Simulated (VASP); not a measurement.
A run of VASP 6.6.1 is set up as follows.

Contents of INCAR:

```
SYSTEM = SnSe
  PREC = Accurate
  ENCUT = 500
  EDIFF = 1E-6
  ISMEAR = -1
  SIGMA = 0.01
  LREAL = .FALSE.
  LASPH = .TRUE.
  NELM = 120
  ALGO = Normal
  ISIF = 2
  LWAVE = .FALSE.
  LCHARG = .FALSE.
  NBANDS = 50
  GGA_COMPAT = .FALSE.
```

The input KPOINTS:

```
regular mesh
0
G
  3 3 3
  0 0 0
```

Contents of POSCAR:

```
SnSe
1.0
    5.8845903085      0.0000000000      0.0000000000
    0.0000000000      5.8845903085      0.0000000000
    0.0000000000      0.0000000000      5.8845903085
Sn Se
4 4
Direct
    0.0000000000      0.0000000000      0.0000000000
    0.0000000000      0.5000000000      0.5000000000
    0.5000000000      0.0000000000      0.5000000000
    0.5000000000      0.5000000000      0.0000000000
    0.5000000000      0.5000000000      0.5000000000
    0.0000000000      0.0000000000      0.5000000000
    0.0000000000      0.5000000000      0.0000000000
    0.5000000000      0.0000000000      0.0000000000
```

Potentials or basis: VASP PAW LDA potentials, release 64 (Sn_d, Se).

Run with:

```console
$ cat potpaw_LDA.64/Sn_d/POTCAR potpaw_LDA.64/Se/POTCAR > POTCAR
$ mpirun -np 1 vasp_std > vasp.out
```

Q: Estimate the pressure.

A: 0.1 GPa.

The LDA single point behind this (8 atoms in its input) took 42 s on one MPI rank of Intel Xeon (Emerald Rapids). The host was shared with other jobs.
